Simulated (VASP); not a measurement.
A run of VASP 6.6.1:

The input INCAR:

```
PREC     = Accurate       # precision mode
ENCUT    = 520            # plane-wave cutoff, eV
EDIFF    = 1E-6           # SCF threshold, eV
ISMEAR   = 0              # smearing method
SIGMA    = 0.1            # smearing width, eV
LREAL    = F              # projectors in reciprocal space
LASPH    = T              # aspherical terms in the spheres
NELM     = 100            # most SCF steps
ALGO     = Normal         # electronic algorithm
ISIF     = 2              # what is computed and relaxed
LWAVE    = F              # write WAVECAR
LCHARG   = F              # write CHGCAR
LDIPOL   = T            
IDIPOL   = 3            
DIPOL    = 0.5 0.5 0.386
GGA      = PE             # functional
IVDW     = 12             # dispersion correction
NBANDS   = 16             # bands
```

KPOINTS

```
regular mesh
0
Gamma
  9 9 1
```

The input POSCAR:

```
Si
1.0
    3.8472023583      0.0000000000      0.0000000000
   -1.9236011791      3.3317749758      0.0000000000
    0.0000000000      0.0000000000     18.4446971457
Si
4
Direct
    0.3333333333      0.6666666667      0.2695814701
    0.6666666667      0.3333333333      0.2439725610
    0.0000000000      1.0000000000      0.5283197153
    0.3333333333      0.6666666667      0.5027108062
```

Potentials or basis: VASP PAW PBE potentials, release 64 (Si).

The run is started by

```bash
$ cat potpaw_PBE.64/Si/POTCAR > POTCAR
$ mpirun -np 1 vasp_std > vasp.out
```

Hardware: 1 thread of Intel(R) Xeon(R) 6975P-C (Granite Rapids) (shared host).

How long does it take, and how much memory?

It took 89 s on 1 thread of Intel(R) Xeon(R) 6975P-C (Granite Rapids), with other jobs on the host, peak memory 0.34 GiB. Counts: scf iterations 22, k points 12.
